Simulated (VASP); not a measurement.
# Sb (P6_3/mmc) in VASP: single point with PBEsol

Aim: the single point of Sb with PBEsol.

All numbers are computed with VASP 6.6.1; they aren't measurements. Logs are shortened: lines on timing, memory, paths and dates and some standing lists are left out, and cuts for length are marked.

**1. The cell of the first run**

It takes space group P6_3/mmc (No. 194, hexagonal). Conventional cell: a = 3.472 Å, b = 3.472 Å, c = 5.137 Å, α = 90.00°, β = 90.00°, γ = 120.00°. Within 4.3 Å of Sb (site symmetry -6m2) lie 12 Sb at 3.26 to 3.47 Å.

This isn't the form of Sb at room conditions, which is rhombohedral.

**2. Single point, PBEsol**

Contents of INCAR:

```
ALGO     = Normal         # electronic algorithm
EDIFF    = 1E-6           # SCF threshold, eV
ENCUT    = 500            # plane-wave cutoff, eV
GGA      = PS             # functional
GGA_COMPAT= F            
ISIF     = 2              # what is computed and relaxed
ISMEAR   = 0              # smearing method
LASPH    = T              # aspherical terms in the spheres
LCHARG   = F              # write CHGCAR
LREAL    = F              # projectors in reciprocal space
LWAVE    = F              # write WAVECAR
NBANDS   = 12             # bands
NELM     = 120            # most SCF steps
PREC     = Accurate       # precision mode
SIGMA    = 0.1            # smearing width, eV
```

Contents of KPOINTS:

```
k-points
0
Gamma
  12 12 7
```

Contents of POSCAR:

```
Sb
1.0
    3.4721652862      0.0000000000      0.0000000000
   -1.7360826431      3.0069833440      0.0000000000
    0.0000000000      0.0000000000      5.1368240555
Sb
2
Direct
    0.3333333333      0.6666666667      0.2500000000
    0.6666666667      0.3333333333      0.7500000000
```

Potentials or basis: VASP PAW PBE potentials, release 64 (Sb).

Started as:

```sh
> cat potpaw_PBE.64/Sb/POTCAR > POTCAR
> mpirun -np 1 vasp_std > vasp.out
```

OUTCAR:

```text
EDIFF = 1E-6
   ENCUT = 500
   GGA = PS
   ISIF = 2
   ISMEAR = 0
   LASPH = T
   LREAL = F
   NELM = 120
   PREC = Accurate

 ion  position               nearest neighbor table
   1  0.333  0.667  0.250-   2 3.26   2 3.26   2 3.26   2 3.26   2 3.26   2 3.26
   2  0.667  0.333  0.750-   1 3.26   1 3.26   1 3.26   1 3.26   1 3.26   1 3.26

  LATTYP: Found a hexagonal cell.
 ALAT       =     3.4721652862
 C/A-ratio  =     1.4794295870

  Lattice vectors:

 A1 = (   3.4721652862,   0.0000000000,   0.0000000000)
 A2 = (  -1.7360826431,   3.0069833440,   0.0000000000)
 A3 = (   0.0000000000,   0.0000000000,   5.1368240555)

Analysis of symmetry for initial positions (statically):
=====================================================================
 Subroutine PRICEL returns:
 Original cell was already a primitive cell.

 Routine SETGRP: Setting up the symmetry group for a
 hexagonal supercell.

 Subroutine GETGRP returns: Found 24 space group operations
 (whereof 12 operations were pure point group operations)
 out of a pool of 24 trial point group operations.

The static configuration has the point symmetry D_3d.
 The point group associated with its full space group is D_6h.

Analysis of symmetry for dynamics (positions and initial velocities):
=====================================================================
 Subroutine PRICEL returns:
 Original cell was already a primitive cell.

 Routine SETGRP: Setting up the symmetry group for a
 hexagonal supercell.

 Subroutine GETGRP returns: Found 24 space group operations
 (whereof 12 operations were pure point group operations)
 out of a pool of 24 trial point group operations.

The dynamic configuration has the point symmetry D_3d.
 The point group associated with its full space group is D_6h.

 Subroutine INISYM returns: Found 24 space group operations
 (whereof 12 operations are pure point group operations),
 and found     1 'primitive' translations

----------------------------------------------------------------------------------------

                                     Primitive cell

  volume of cell :      53.6323

  direct lattice vectors                    reciprocal lattice vectors
     3.472165286  0.000000000  0.000000000     0.288004723  0.166279604  0.000000000
    -1.736082643  3.006983344  0.000000000     0.000000000  0.332559208  0.000000000
     0.000000000  0.000000000  5.136824055     0.000000000  0.000000000  0.194672815

  length of vectors
     3.472165286  3.472165286  5.136824055     0.332559208  0.332559208  0.194672815

  position of ions in fractional coordinates (direct lattice)
     0.333333333  0.666666667  0.250000000
     0.666666667  0.333333333  0.750000000

  ion indices of the primitive-cell ions
   primitive index   ion index
                 1           1
                 2           2

----------------------------------------------------------------------------------------

 KPOINTS: k-points

Automatic generation of k-mesh.
 Grid dimensions read from file:
 generate k-points for:   12   12    7

 Generating k-lattice:

  Cartesian coordinates                     Fractional coordinates (reciprocal lattice)
     0.024000394  0.013856634  0.000000000     0.083333333 -0.000000000  0.000000000
     0.000000000  0.027713267  0.000000000     0.000000000  0.083333333  0.000000000
     0.000000000  0.000000000  0.027810402     0.000000000  0.000000000  0.142857143

  Length of vectors
     0.027713267  0.027713267  0.027810402

  Shift w.r.t. Gamma in fractional coordinates (k-lattice)
     0.000000000  0.000000000  0.000000000

 Subroutine IBZKPT returns following result:
 ===========================================

 Found     76 irreducible k-points:

 Following reciprocal coordinates:
            Coordinates               Weight
  0.000000  0.000000  0.000000      1.000000
  0.083333  0.000000  0.000000      6.000000
  0.166667  0.000000  0.000000      6.000000
  0.250000  0.000000  0.000000      6.000000
  0.333333  0.000000  0.000000      6.000000
  0.416667  0.000000  0.000000      6.000000
[... 16 lines left out ...]
  0.250000  0.000000  0.142857     12.000000
  0.333333  0.000000  0.142857     12.000000
 [... further k-points ...]
   k-points           NKPTS =     76   k-points in BZ     NKDIM =     76   number of bands    NBANDS=     12
   number of dos      NEDOS =    301   number of ions     NIONS =      2
   total plane-waves  NPLWV =  31360
   dimension x,y,z NGX =    28 NGY =   28 NGZ =   40
   dimension x,y,z NGXF=    56 NGYF=   56 NGZF=   80
   ions per type =               2
   NGX,Y,Z   is equivalent  to a cutoff of  13.41, 13.41, 12.95 a.u.
   NGXF,Y,Z  is equivalent  to a cutoff of  26.81, 26.81, 25.89 a.u.
 SYSTEM =  unknown system
   PREC   = accura    normal or accurate (medium, high low for compatibility)
   ISTART =      0    job   : 0-new  1-cont  2-samecut
   ICHARG =      2    charge: 1-file 2-atom 10-const
   ISPIN  =      1    spin polarized calculation?
   LNONCOLLINEAR =      F non collinear calculations
   LSORBIT =      F    spin-orbit coupling
   LASPH  =      T    aspherical Exc in radial PAW
   ENCUT  =  500.0 eV  36.75 Ry    6.06 a.u.   6.33  6.33  9.37*2*pi/ulx,y,z
   NELM   =    120;   NELMIN=  2; NELMDL= -5     # of ELM steps
   EDIFF  = 0.1E-05   stopping-criterion for ELM
   LREAL  =      F    real-space projection
   EDIFFG = 0.1E-04   stopping-criterion for IOM
   NSW    =      0    number of steps for IOM
   IBRION =     -1    ionic relax: 0-MD 1-quasi-New 2-CG
   NFREE  =      0    steps in history (QN), initial steepest desc. (CG)
   ISIF   =      2    stress and relaxation
   ISYM   =      2    0-nonsym 1-usesym 2-fastsym
   POTIM  = 0.5000    time-step for ionic-motion
   TEBEG  =    0.0;   TEEND  =   0.0 temperature during run
   PSTRESS=    0.0 pullay stress
   NELECT =      10.0000    total number of electrons
   NUPDOWN=      -1.0000    fix difference up-down
   EMIN   =  10.00;   EMAX   =-10.00  energy-range for DOS
   EFERMI =   0.00;   METHOD = LEGACY
   ISMEAR =     0;   SIGMA  =   0.10  broadening in eV -4-tet -1-fermi 0-gaus
   EFERMI_NEDOS =   21; number of points for ismear=-14 and -15
   IALGO  =     38    algorithm
   IMIX   =      4    mixing-type and parameters
     AMIX     =   0.40;   BMIX     =  1.00
     AMIX_MAG =   1.60;   BMIX_MAG =  1.00
  volume/ion in A,a.u.               =      26.82       180.96
  Fermi-wavevector in a.u.,A,eV,Ry     =   0.935261  1.767387 11.901193  0.874713
  Thomas-Fermi vector in A             =   2.062150
   LORBIT       =      0    0 simple, 1 ext, 2 COOP (PROOUT), +10 PAW based schemes
   GGA     = PS    functional components
   LHFCALC =     F    Hartree Fock is set to
   AEXX    =    0.0000 exact exchange contribution
   IVDW    =     0    specifies the selected vdW correction
   LEPSILON=     F    determine dielectric tensor
   LRPA    =     F    only Hartree local field effects (RPA)
 non-spin polarized calculation
 Gauss-broadening in eV      SIGMA  =   0.10
  energy-cutoff  :      500.00
  volume of cell :       53.63
 maximum number of plane-waves:      1376
 NGX is ok and might be reduce to    28

 number of electron      10.0000000 magnetization

 number of electron       9.9999999 magnetization

 Free energy of the ion-electron system (eV)
  ---------------------------------------------------
  ext. energy  EPLUGINS =         0.00000000
  ---------------------------------------------------
  free energy    TOTEN  =        -8.66445102 eV

  energy without entropy =       -8.65733956  energy(sigma->0) =       -8.66089529

 E-fermi :   8.3553     XC(G=0): -10.3440

 val. band max:        8.3536355357   @ k =   0.1667   0.1667   0.4286
 cond. band min:       8.3579542703   @ k =   0.3333   0.0833   0.4286
 fundamental gap:      0.0043187346
 Fermi energy:         8.3553349281

 k-point     1 :       0.0000    0.0000    0.0000
  band No.  band energies     occupation
      1      -4.5695      2.00000
      2       0.1908      2.00000
      3       2.7888      2.00000
      4      10.9343      0.00000
      5      10.9343      0.00000
      6      12.9436      0.00000
      7      12.9436      0.00000
      8      14.9054      0.00000
      9      14.9656      0.00000
     10      16.7625      0.00000
     11      17.9879      0.00000
     12      17.9879      0.00000

 k-point     2 :       0.0833    0.0000    0.0000
  band No.  band energies     occupation
      1      -4.4565      2.00000
      2       0.2771      2.00000
      3       2.9083      2.00000
      4       9.8563      0.00000
      5      10.5326      0.00000
      6      12.4087      0.00000
      7      13.1386      0.00000
      8      14.5535      0.00000
      9      15.5619      0.00000
     10      16.5140      0.00000
     11      17.9534      0.00000
     12      18.5044      0.00000

 k-point     3 :       0.1667    0.0000    0.0000
  band No.  band energies     occupation
      1      -4.1190      2.00000
      2       0.5209      2.00000
      3       3.2638      2.00000
      4       7.9518      2.00000
      5       9.7796      0.00000
      6      11.1741      0.00000
      7      13.2126      0.00000
      8      13.4454      0.00000
      9      14.7734      0.00000
     10      17.5016      0.00000
     11      17.8628      0.00000
     12      18.3905      0.00000
[... 286 lines left out ...]
 k-point    23 :       0.2500    0.0000    0.1429
  band No.  band energies     occupation
      1      -3.4473      2.00000
      2       0.2714      2.00000
      3       4.4736      2.00000
      4       6.4023      2.00000
      5       9.1689      0.00000
      6       9.1819      0.00000
      7      12.1215      0.00000
      8      12.5693      0.00000
      9      13.9614      0.00000
     10      16.2607      0.00000
     11      18.0525      0.00000
     12      18.3258      0.00000

 k-point    24 :       0.3333    0.0000    0.1429
  band No.  band energies     occupation
      1      -2.6970      2.00000
      2       0.6674      2.00000
      3       4.1266      2.00000
      4       5.9596      2.00000
      5       7.5321      2.00000
      6       8.6268      0.00012
      7      10.9713      0.00000
      8      12.1702      0.00000
      9      13.0949      0.00000
     10      15.5753      0.00000
     11      18.0231      0.00000
     12      18.1499      0.00000

 [... further k-points ...]
[... 5 lines left out ...]
  --------------------------------------------------------------------------------------
  -------------------------------------------------------------------------------------
  Total       -0.7151933     -0.7151933      0.0059382      0.0000000     -0.0000000      0.0000000
  in kB      -21.3652468    -21.3652468      0.1773939      0.0000000     -0.0000000      0.0000000
  external PRESSURE =     -14.1843666 kB  Pullay stress =       0.0000000 kB

 VOLUME and BASIS-vectors are now :
 -----------------------------------------------------------------------------
  energy-cutoff  :      500.00
  volume of cell :       53.63
      direct lattice vectors                 reciprocal lattice vectors
     3.472165286  0.000000000  0.000000000     0.288004723  0.166279604  0.000000000
    -1.736082643  3.006983344  0.000000000     0.000000000  0.332559208  0.000000000
     0.000000000  0.000000000  5.136824055     0.000000000  0.000000000  0.194672815

 POSITION                                       TOTAL-FORCE (eV/Angst)
 -----------------------------------------------------------------------------------
     -0.00000      2.00466      1.28421         0.000000      0.000000      0.000000
      1.73608      1.00233      3.85262        -0.000000     -0.000000      0.000000
 -----------------------------------------------------------------------------------
    total drift:                               -0.000000      0.000000      0.000000

  FREE ENERGIE OF THE ION-ELECTRON SYSTEM (eV)
  ---------------------------------------------------
  free  energy   TOTEN  =        -8.6644510215 eV

  energy  without entropy=       -8.6573395552  energy(sigma->0) =       -8.66089529
```

Wall time 26 s (1 thread of Intel Xeon 8481C, shared host); peak memory 0.2 GiB.

What came out:

```yaml
Free_energy: -8.6645 eV
Pressure: -1.4 GPa
Band_gap_on_the_k_mesh: zero (bands 5 and 6 overlap by 6.04 eV)
```

Stress tensor (GPa, compression positive):
```
-2.14  0.00  0.00
 0.00 -2.14  0.00
 0.00  0.00  0.02
```

Caveat: the PAW data sets were made with another functional, which shifts forces and pressure a little; spin-orbit coupling is left out, which moves the levels of the heavy elements.
